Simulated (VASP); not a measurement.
# TiO2 (P4_2/mnm) in VASP: notebook

The runs below take TiO2 through single point, with LDA.

All numbers are computed with VASP 6.6.1; they aren't measurements. Logs are shortened: lines on timing, memory, paths and dates and some standing lists are left out, and cuts for length are marked.

### 1 The cell of the first run

Symmetry: P4_2/mnm, No. 136, tetragonal system. Conventional cell: a = 4.629 Å, b = 4.629 Å, c = 2.968 Å, α = 90.00°, β = 90.00°, γ = 90.00°. Ti (site symmetry mmm) has 6 O at 1.96 to 1.99 Å within 2.6 Å. Within 2.6 Å of O (site symmetry m2m) lie 3 Ti at 1.96 to 1.99 Å and 1 O at 2.57 Å.

### 2 Single point, LDA (10.60 Å³/atom)

Contents of INCAR:

```
SYSTEM = TiO2
ALGO = Normal ; EDIFF = 1E-6
ENCUT = 520 ; ISIF = 2
ISMEAR = 0 ; LASPH = .True.
LCHARG = .False. ; LREAL = .False.
LWAVE = .False. ; NBANDS = 33
NELM = 80 ; PREC = Accurate
SIGMA = 0.05
```

Contents of KPOINTS:

```
k-points
0
Gamma
  8 8 10
  0 0 0
```

Contents of POSCAR:

```
TiO2
1.0
    4.6285498611      0.0000000000      0.0000000000
    0.0000000000      4.6285498611      0.0000000000
    0.0000000000      0.0000000000      2.9684261546
Ti O
2 4
Direct
    0.0000000000      0.0000000000      0.0000000000
    0.5000000000      0.5000000000      0.5000000000
    0.3039457556      0.3039457556      0.0000000000
    0.1960542444      0.8039457556      0.5000000000
    0.6960542444      0.6960542444      0.0000000000
    0.8039457556      0.1960542444      0.5000000000
```

Potentials or basis: VASP PAW LDA potentials, release 64 (Ti_sv, O).

The run is started by

```sh
$ cat potpaw_LDA.64/Ti_sv/POTCAR potpaw_LDA.64/O/POTCAR > POTCAR
$ mpirun -np 1 vasp_std > vasp.out
```

OUTCAR:

```text
SYSTEM = TiO2
   EDIFF = 1E-6
   ENCUT = 520
   ISIF = 2
   ISMEAR = 0
   LASPH = .True.
   LREAL = .False.
   NELM = 80
   PREC = Accurate

 ion  position               nearest neighbor table
   1  0.000  0.000  0.000-   4 1.96   6 1.96   4 1.96   6 1.96   5 1.99   3 1.99
   2  0.500  0.500  0.500-   3 1.96   5 1.96   3 1.96   5 1.96   4 1.99   6 1.99
   3  0.304  0.304  0.000-   2 1.96   2 1.96   1 1.99
   4  0.196  0.804  0.500-   1 1.96   1 1.96   2 1.99
   5  0.696  0.696  0.000-   2 1.96   2 1.96   1 1.99
   6  0.804  0.196  0.500-   1 1.96   1 1.96   2 1.99

  LATTYP: Found a simple tetragonal cell.
 ALAT       =     4.6285498611
 C/A-ratio  =     0.6413296267

  Lattice vectors:

 A1 = (   4.6285498611,   0.0000000000,   0.0000000000)
 A2 = (   0.0000000000,   4.6285498611,   0.0000000000)
 A3 = (   0.0000000000,   0.0000000000,   2.9684261546)

Analysis of symmetry for initial positions (statically):
=====================================================================
 Subroutine PRICEL returns:
 Original cell was already a primitive cell.

 Routine SETGRP: Setting up the symmetry group for a
 simple tetragonal supercell.

 Subroutine GETGRP returns: Found 16 space group operations
 (whereof  8 operations were pure point group operations)
 out of a pool of 16 trial point group operations.

The static configuration has the point symmetry D_2h.
 The point group associated with its full space group is D_4h.

Analysis of symmetry for dynamics (positions and initial velocities):
=====================================================================
 Subroutine PRICEL returns:
 Original cell was already a primitive cell.

 Routine SETGRP: Setting up the symmetry group for a
 simple tetragonal supercell.

 Subroutine GETGRP returns: Found 16 space group operations
 (whereof  8 operations were pure point group operations)
 out of a pool of 16 trial point group operations.

The dynamic configuration has the point symmetry D_2h.
 The point group associated with its full space group is D_4h.

 Subroutine INISYM returns: Found 16 space group operations
 (whereof  8 operations are pure point group operations),
 and found     1 'primitive' translations

----------------------------------------------------------------------------------------

                                     Primitive cell

  volume of cell :      63.5940

  direct lattice vectors                    reciprocal lattice vectors
     4.628549861  0.000000000  0.000000000     0.216050389  0.000000000  0.000000000
     0.000000000  4.628549861  0.000000000     0.000000000  0.216050389  0.000000000
     0.000000000  0.000000000  2.968426155     0.000000000  0.000000000  0.336878854

  length of vectors
     4.628549861  4.628549861  2.968426155     0.216050389  0.216050389  0.336878854

  position of ions in fractional coordinates (direct lattice)
     0.000000000  0.000000000  0.000000000
     0.500000000  0.500000000  0.500000000
     0.303945756  0.303945756  0.000000000
     0.196054244  0.803945756  0.500000000
     0.696054244  0.696054244  0.000000000
     0.803945756  0.196054244  0.500000000

  ion indices of the primitive-cell ions
   primitive index   ion index
                 1           1
                 2           2
                 3           3
                 4           4
                 5           5
                 6           6

----------------------------------------------------------------------------------------

 KPOINTS: k-points

Automatic generation of k-mesh.
 Grid dimensions read from file:
 generate k-points for:    8    8   10

 Generating k-lattice:

  Cartesian coordinates                     Fractional coordinates (reciprocal lattice)
     0.027006299  0.000000000  0.000000000     0.125000000  0.000000000  0.000000000
     0.000000000  0.027006299  0.000000000     0.000000000  0.125000000  0.000000000
     0.000000000  0.000000000  0.033687885     0.000000000  0.000000000  0.100000000

  Length of vectors
     0.027006299  0.027006299  0.033687885

  Shift w.r.t. Gamma in fractional coordinates (k-lattice)
     0.000000000  0.000000000  0.000000000

 Subroutine IBZKPT returns following result:
 ===========================================

 Found     90 irreducible k-points:

 Following reciprocal coordinates:
            Coordinates               Weight
  0.000000  0.000000  0.000000      1.000000
  0.125000  0.000000  0.000000      4.000000
  0.250000  0.000000  0.000000      4.000000
  0.375000  0.000000  0.000000      4.000000
  0.500000  0.000000  0.000000      2.000000
  0.125000  0.125000  0.000000      4.000000
[... 16 lines left out ...]
  0.375000  0.125000  0.100000     16.000000
  0.500000  0.125000  0.100000      8.000000
 [... further k-points ...]
   k-points           NKPTS =     90   k-points in BZ     NKDIM =     90   number of bands    NBANDS=     33
   number of dos      NEDOS =    301   number of ions     NIONS =      6
   total plane-waves  NPLWV =  31104
   dimension x,y,z NGX =    36 NGY =   36 NGZ =   24
   dimension x,y,z NGXF=    72 NGYF=   72 NGZF=   48
   ions per type =               2   4
   NGX,Y,Z   is equivalent  to a cutoff of  12.93, 12.93, 13.44 a.u.
   NGXF,Y,Z  is equivalent  to a cutoff of  25.86, 25.86, 26.88 a.u.
 SYSTEM =  TiO2
   PREC   = accura    normal or accurate (medium, high low for compatibility)
   ISTART =      0    job   : 0-new  1-cont  2-samecut
   ICHARG =      2    charge: 1-file 2-atom 10-const
   ISPIN  =      1    spin polarized calculation?
   LNONCOLLINEAR =      F non collinear calculations
   LSORBIT =      F    spin-orbit coupling
   LASPH  =      T    aspherical Exc in radial PAW
   ENCUT  =  520.0 eV  38.22 Ry    6.18 a.u.   8.61  8.61  5.52*2*pi/ulx,y,z
   NELM   =     80;   NELMIN=  2; NELMDL= -5     # of ELM steps
   EDIFF  = 0.1E-05   stopping-criterion for ELM
   LREAL  =      F    real-space projection
   EDIFFG = 0.1E-04   stopping-criterion for IOM
   NSW    =      0    number of steps for IOM
   IBRION =     -1    ionic relax: 0-MD 1-quasi-New 2-CG
   NFREE  =      0    steps in history (QN), initial steepest desc. (CG)
   ISIF   =      2    stress and relaxation
   ISYM   =      2    0-nonsym 1-usesym 2-fastsym
   POTIM  = 0.5000    time-step for ionic-motion
   TEBEG  =    0.0;   TEEND  =   0.0 temperature during run
   PSTRESS=    0.0 pullay stress
   NELECT =      48.0000    total number of electrons
   NUPDOWN=      -1.0000    fix difference up-down
   EMIN   =  10.00;   EMAX   =-10.00  energy-range for DOS
   EFERMI =   0.00;   METHOD = LEGACY
   ISMEAR =     0;   SIGMA  =   0.05  broadening in eV -4-tet -1-fermi 0-gaus
   EFERMI_NEDOS =   21; number of points for ismear=-14 and -15
   IALGO  =     38    algorithm
   IMIX   =      4    mixing-type and parameters
     AMIX     =   0.40;   BMIX     =  1.00
     AMIX_MAG =   1.60;   BMIX_MAG =  1.00
  volume/ion in A,a.u.               =      10.60        71.53
  Fermi-wavevector in a.u.,A,eV,Ry     =   1.490561  2.816753 30.229060  2.221773
  Thomas-Fermi vector in A             =   2.603328
   LORBIT       =      0    0 simple, 1 ext, 2 COOP (PROOUT), +10 PAW based schemes
   GGA     = CA    functional components
   LHFCALC =     F    Hartree Fock is set to
   AEXX    =    0.0000 exact exchange contribution
   IVDW    =     0    specifies the selected vdW correction
   LEPSILON=     F    determine dielectric tensor
   LRPA    =     F    only Hartree local field effects (RPA)
 non-spin polarized calculation
 Gauss-broadening in eV      SIGMA  =   0.05
  energy-cutoff  :      520.00
  volume of cell :       63.59
 maximum number of plane-waves:      1735
 NGX is ok and might be reduce to    36

 number of electron      48.0000019 magnetization

 Free energy of the ion-electron system (eV)
  ---------------------------------------------------
  ext. energy  EPLUGINS =         0.00000000
  ---------------------------------------------------
  free energy    TOTEN  =       -58.67527136 eV

  energy without entropy =      -58.67527136  energy(sigma->0) =      -58.67527136

 E-fermi :   4.5758     XC(G=0): -11.8960

 val. band max:        4.3694983800   @ k =   0.0000   0.0000   0.0000
 cond. band min:       6.0759542963   @ k =   0.0000   0.0000   0.0000
 fundamental gap:      1.7064559164
 Fermi energy:         4.5758140005

 k-point     1 :       0.0000    0.0000    0.0000
  band No.  band energies     occupation
      1     -51.8877      2.00000
      2     -51.8710      2.00000
      3     -28.5776      2.00000
      4     -28.5776      2.00000
      5     -28.4210      2.00000
      6     -28.4210      2.00000
[... 25 lines left out ...]
     32      10.7941      0.00000
     33      10.7942      0.00000

 k-point     2 :       0.1250    0.0000    0.0000
  band No.  band energies     occupation
      1     -51.8871      2.00000
      2     -51.8716      2.00000
      3     -28.5727      2.00000
      4     -28.5723      2.00000
      5     -28.4270      2.00000
      6     -28.4265      2.00000
[... 25 lines left out ...]
     32      10.7400      0.00000
     33      10.7522      0.00000

 k-point     3 :       0.2500    0.0000    0.0000
  band No.  band energies     occupation
      1     -51.8853      2.00000
      2     -51.8734      2.00000
      3     -28.5589      2.00000
      4     -28.5574      2.00000
      5     -28.4433      2.00000
      6     -28.4416      2.00000
[... 25 lines left out ...]
     32      10.6084      0.00000
     33      10.6425      0.00000

 k-point     4 :       0.3750    0.0000    0.0000
  band No.  band energies     occupation
      1     -51.8825      2.00000
      2     -51.8761      2.00000
      3     -28.5394      2.00000
      4     -28.5371      2.00000
      5     -28.4649      2.00000
      6     -28.4626      2.00000
[... 673 lines left out ...]
     32      10.2414      0.00000
     33      10.5867      0.00000

 k-point    23 :       0.3750    0.1250    0.1000
  band No.  band energies     occupation
      1     -51.8783      2.00000
      2     -51.8726      2.00000
      3     -28.5526      2.00000
      4     -28.5164      2.00000
      5     -28.4798      2.00000
      6     -28.4421      2.00000
[... 25 lines left out ...]
     32      10.1573      0.00000
     33      10.4688      0.00000

 k-point    24 :       0.5000    0.1250    0.1000
  band No.  band energies     occupation
      1     -51.8754      2.00000
      2     -51.8754      2.00000
      3     -28.5331      2.00000
      4     -28.5331      2.00000
      5     -28.4631      2.00000
      6     -28.4631      2.00000
[... 25 lines left out ...]
     32      10.0584      0.00000
     33      10.5147      0.00000

 [... further k-points ...]

------------------------ aborting loop because EDIFF is reached ----------------------------------------

  FORCE on cell =-STRESS in cart. coord.  units (eV):
  Direction    XX          YY          ZZ          XY          YZ          ZX
  --------------------------------------------------------------------------------------
  -------------------------------------------------------------------------------------
  Total       -4.1218175     -4.1218175     -5.1963976      0.0000000      0.0000000      0.0000000
  in kB     -103.8444289   -103.8444289   -130.9172318      0.0000000      0.0000000      0.0000000
  external PRESSURE =    -112.8686966 kB  Pullay stress =       0.0000000 kB

 VOLUME and BASIS-vectors are now :
 -----------------------------------------------------------------------------
  energy-cutoff  :      520.00
  volume of cell :       63.59
      direct lattice vectors                 reciprocal lattice vectors
     4.628549861  0.000000000  0.000000000     0.216050389  0.000000000  0.000000000
     0.000000000  4.628549861  0.000000000     0.000000000  0.216050389  0.000000000
     0.000000000  0.000000000  2.968426155     0.000000000  0.000000000  0.336878854

 POSITION                                       TOTAL-FORCE (eV/Angst)
 -----------------------------------------------------------------------------------
      0.00000      0.00000      0.00000         0.000000     -0.000000      0.000000
      2.31427      2.31427      1.48421         0.000000     -0.000000      0.000000
      1.40683      1.40683      0.00000         0.151426      0.151426      0.000000
      0.90745      3.72110      1.48421        -0.151426      0.151426      0.000000
      3.22172      3.22172      0.00000        -0.151426     -0.151426      0.000000
      3.72110      0.90745      1.48421         0.151426     -0.151426      0.000000
 -----------------------------------------------------------------------------------
    total drift:                                0.000000      0.000000      0.000000

  FREE ENERGIE OF THE ION-ELECTRON SYSTEM (eV)
  ---------------------------------------------------
  free  energy   TOTEN  =       -58.6752713610 eV

  energy  without entropy=      -58.6752713610  energy(sigma->0) =      -58.67527136
```

It took 1.7 min on 1 thread of Intel Xeon 6975P-C (Granite Rapids), shared host; peak memory 0.25 GiB.

What came out:

```
Free energy            : -58.6753 eV
Pressure               : -11.3 GPa
Largest force          : 0.214 eV/Å
Band gap on the k mesh : 1.71 eV
```

Forces in eV/Å, atoms in the order of the input:
```
Ti   0.000  0.000  0.000
Ti   0.000  0.000  0.000
O    0.151  0.151  0.000
O   -0.151  0.151  0.000
O   -0.151 -0.151  0.000
O    0.151 -0.151  0.000
```

Caveat: the cell stands under tension. A k mesh can miss the band edges.

### 3 Single point, LDA (11.14 Å³/atom)

This run uses another cell than the first one, of 11.14 Å³/atom.

Contents of INCAR:

```
SYSTEM = TiO2
PREC = Accurate
ENCUT = 520
EDIFF = 1E-6
ISMEAR = 0
SIGMA = 0.05
LREAL = .FALSE.
LASPH = .TRUE.
NELM = 60
ALGO = Normal
ISIF = 2
LWAVE = .FALSE.
LCHARG = .FALSE.
NBANDS = 33
```

Contents of KPOINTS:

```
Automatic mesh
0
G
  8 8 10
  0 0 0
```

POSCAR: that of step 2 with these lines changed.

```diff
@@ -2,5 +2,5 @@
 1.0
-    4.6285498611      0.0000000000      0.0000000000
-    0.0000000000      4.6285498611      0.0000000000
-    0.0000000000      0.0000000000      2.9684261546
+    4.8983521185      0.0000000000      0.0000000000
+    0.0000000000      4.8983521185      0.0000000000
+    0.0000000000      0.0000000000      2.7847131794
 Ti O
```

Potentials or basis: VASP PAW LDA potentials, release 64 (Ti_sv, O).

The run is started by

```sh
$ cat potpaw_LDA.64/Ti_sv/POTCAR potpaw_LDA.64/O/POTCAR > POTCAR
$ mpirun -np 1 vasp_std > vasp.out
```

It took 97 s on 1 thread of Intel Xeon 6975P-C (Granite Rapids), shared host; peak memory 0.26 GiB.

It converged, with:

```yaml
Free_energy: -58.0047 eV
Pressure: -15.0 GPa
Largest_force: 0.675 eV/Å
Band_gap_on_the_k_mesh: 1.70 eV (least direct gap 1.75 eV)
```

Forces in eV/Å, atoms in the order of the input:
```
Ti   0.000  0.000  0.000
Ti   0.000  0.000  0.000
O    0.478  0.478  0.000
O   -0.478  0.478  0.000
O   -0.478 -0.478  0.000
O    0.478 -0.478  0.000
```

Stress tensor (GPa, compression positive):
```
-24.24   0.00   0.00
  0.00 -24.24   0.00
  0.00   0.00   3.58
```

Levels at points of the mesh, in eV from the valence-band top:
```tsv
k point	band 20	band 21	band 22	band 23	band 24	band 25	band 26	band 27	band 28	band 29
(0.00, 0.00, 0.00)	-0.87	-0.29	-0.29	-0.08	-0.04	1.72	1.82	2.96	2.96	2.97
(0.50, 0.00, 0.00)	-2.73	-0.64	-0.64	-0.55	-0.55	2.33	2.33	3.27	3.27	3.88
(0.50, 0.50, 0.00)	-2.05	-0.92	-0.92	-0.44	-0.44	1.70	1.70	2.97	2.97	4.12
(0.00, 0.00, 0.50)	-2.93	-1.56	-1.56	-1.26	-1.26	2.93	2.93	3.49	3.49	4.12
(0.50, 0.00, 0.50)	-1.93	-1.79	-1.79	-0.69	-0.69	2.05	2.05	3.76	3.76	4.04
(0.50, 0.50, 0.50)	-2.91	-0.82	-0.82	-0.61	-0.61	2.69	2.69	3.12	3.12	4.12
```

Caveat: the stress differs along the axes, from -24 to 4 GPa.

### 4 Single point, LDA (11.14 Å³/atom)

This run uses another cell than the first one, of 11.14 Å³/atom.

Contents of INCAR:

```
SYSTEM = TiO2
PREC     = Accurate       ! precision mode
ENCUT    = 520            ! plane-wave cutoff, eV
EDIFF    = 1E-6           ! SCF threshold, eV
ISMEAR   = 0              ! smearing method
SIGMA    = 0.05           ! smearing width, eV
LREAL    = .FALSE.        ! projectors in reciprocal space
LASPH    = .TRUE.         ! aspherical terms in the spheres
NELM     = 80             ! most SCF steps
ALGO     = Normal         ! electronic algorithm
ISIF     = 2              ! what is computed and relaxed
LWAVE    = .FALSE.        ! write WAVECAR
LCHARG   = .FALSE.        ! write CHGCAR
GGA      = CA             ! functional
NBANDS   = 33             ! bands
```

Contents of KPOINTS:

```
regular mesh
0
G
  8 8 10
  0 0 0
```

POSCAR: that of step 3 with these lines changed.

```diff
@@ -2,5 +2,5 @@
 1.0
-    4.8983521185      0.0000000000      0.0000000000
-    0.0000000000      4.8983521185      0.0000000000
-    0.0000000000      0.0000000000      2.7847131794
+    4.6428862988      0.0000000000      0.0000000000
+    0.0000000000      4.6428862988      0.0000000000
+    0.0000000000      0.0000000000      3.0995908931
 Ti O
```

The run is started by

```sh
$ cat potpaw_LDA.64/Ti_sv/POTCAR potpaw_LDA.64/O/POTCAR > POTCAR
$ mpirun -np 1 vasp_std > vasp.out
```

It took 2.5 min on 1 thread of Intel Xeon 6975P-C (Granite Rapids), shared host; peak memory 0.25 GiB.

The run converged. Its results:

```yaml
Free_energy: -58.2496 eV
Pressure: -21.7 GPa
Largest_force: 0.305 eV/Å
Band_gap_on_the_k_mesh: 1.54 eV
```

Forces in eV/Å, atoms in the order of the input:
```
Ti   0.000  0.000  0.000
Ti   0.000  0.000  0.000
O    0.215  0.215  0.000
O   -0.215  0.215  0.000
O   -0.215 -0.215  0.000
O    0.215 -0.215  0.000
```

Stress tensor (GPa, compression positive):
```
-17.21   0.00   0.00
  0.00 -17.21   0.00
  0.00   0.00 -30.72
```

Levels at points of the mesh, in eV from the valence-band top:
```
           k point  band 20  band 21  band 22  band 23  band 24  band 25  band 26  band 27  band 28  band 29
(0.00, 0.00, 0.00)    -2.22    -0.85    -0.46    -0.46     0.00     1.54     1.81     1.93     2.02     2.02
(0.50, 0.00, 0.00)    -3.01    -1.85    -1.85    -0.72    -0.72     2.13     2.13     2.56     2.56     3.03
(0.50, 0.50, 0.00)    -2.03    -1.49    -1.49    -1.09    -1.09     1.59     1.59     2.05     2.05     3.29
(0.00, 0.00, 0.50)    -2.58    -2.38    -2.38    -1.39    -1.39     2.46     2.46     2.63     2.63     3.23
(0.50, 0.00, 0.50)    -2.41    -1.96    -1.96    -1.01    -1.01     1.59     1.59     2.50     2.50     3.44
(0.50, 0.50, 0.50)    -2.54    -1.28    -1.28    -0.67    -0.67     2.26     2.26     2.51     2.51     2.79
```

Caveat: the stress differs along the axes, from -31 to -17 GPa. A k mesh can miss the band edges.

### 5 Summary

```tsv
cell	gap on the mesh (eV)	pressure (GPa)	largest force (eV/Å)
a = 4.629, b = 4.629, c = 2.968 Å, 6 atoms	1.71	-11.3	0.21
a = 4.898, b = 4.898, c = 2.785 Å, 6 atoms	1.70	-15.0	0.68
a = 4.643, b = 4.643, c = 3.100 Å, 6 atoms	1.54	-21.7	0.30
```

Alike in all rows: task single point; level LDA; potentials or basis VASP PAW LDA potentials, release 64 (Ti_sv, O); no spin polarisation; k mesh 8 × 8 × 10; cutoff (eV) 520; smearing gaussian 0.05 eV.

Caveats: the cell stands under tension (at least some runs); the stress differs along the axes, from -24 to 4 GPa (at least some runs); the stress differs along the axes, from -31 to -17 GPa (at least some runs).

Total energies depend on the potentials used, so only differences within one code and one set of settings carry meaning.
